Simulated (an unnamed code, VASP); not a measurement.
## RbGe4N2 in VASP and in the unnamed code

INCAR

```
SYSTEM = RbGe4N2
  PREC = Accurate
  ENCUT = 520
  EDIFF = 1E-7
  ISMEAR = 0
  SIGMA = 0.1
  LREAL = .False.
  LASPH = .True.
  NELM = 100
  ALGO = Normal
  ISIF = 2
  LWAVE = .False.
  LCHARG = .False.
  GGA = PE
  NBANDS = 46
```

Contents of KPOINTS:

```
Automatic mesh
0
Gamma
  4 4 4
  0 0 0
```

POSCAR

```
RbGe4N2
1.0
   -2.9006845600      3.3419272000      4.1249162500
    2.9006845600     -3.3419272000      4.1249162500
    2.9006845600      3.3419272000     -4.1249162500
Rb Ge N
1 4 2
Direct
    0.5000000000      0.5000000000      0.0000000000
    0.6436624800      0.9822315700      0.3385690900
    0.3563375200      0.0177684300      0.6614309100
    0.3563375200      0.6949066200      0.3385690900
    0.6436624800      0.3050933800      0.6614309100
    0.1138959900      0.5000000000      0.6138959900
    0.8861040100      0.5000000000      0.3861040100
```

Input for the unnamed code:

```yaml
crystal:
  lattice:
    - [-2.90068456, 3.3419272, 4.12491625]
    - [2.90068456, -3.3419272, 4.12491625]
    - [2.90068456, 3.3419272, -4.12491625]
  atoms:
    - { symbol: Rb, position: [0.5, 0.5, 0.0] }
    - { symbol: Ge, position: [0.64366248, 0.98223157, 0.33856909] }
    - { symbol: Ge, position: [0.35633752, 0.01776843, 0.66143091] }
    - { symbol: Ge, position: [0.35633752, 0.69490662, 0.33856909] }
    - { symbol: Ge, position: [0.64366248, 0.30509338, 0.66143091] }
    - { symbol: "N", position: [0.11389599, 0.5, 0.61389599] }
    - { symbol: "N", position: [0.88610401, 0.5, 0.38610401] }
basis:
  ecutwfc: 420
kpoints:
  mp_grid: { grid: [4, 4, 4] }
hamiltonian:
  xc: pbe
scf:
  occupations: { method: gaussian, width: 0.1 }
  lower_state_search: "off"
output:
  forces: true
  stress: true
  eigenvalues: true
```

Alike in both runs: task single point; functional PBE; k mesh 4 × 4 × 4; occupations gaussian, width 0.1 eV; no spin polarisation.

```csv
,VASP,unnamed code
version,VASP 6.6.1,unnamed code
potentials or method,"VASP PAW PBE potentials, release 64 (Rb_sv, Ge_d, N)","scalar-relativistic, plane waves, PAW"
plane-wave cutoff (eV),520,420
valence electrons in the cell,75,75
```

|  | VASP | unnamed code | unnamed code less VASP |
| --- | --- | --- | --- |
| gap on the k mesh at the Fermi level (eV) | none | none | - |
| rms of the force components (eV/Å) | 5.684 | 5.435 | -0.2487 |

Atom by atom the forces differ by 0.351 eV/Å (rms over components). A gap of «none» marks a metal or a gap that the smearing closes.

How long it took:

- unnamed code: 11 s of wall time on 1 thread of an Arm Neoverse V1, started by `dft run input.yaml --threads 1 --pin off --max-ram 2560MiB --backend cpu --events-out ev --progress --plain --runs-dir out`.

Each run was timed once on a shared host, so it is rough. A run may also have computed things that aren't shown. The unnamed code was a development build.
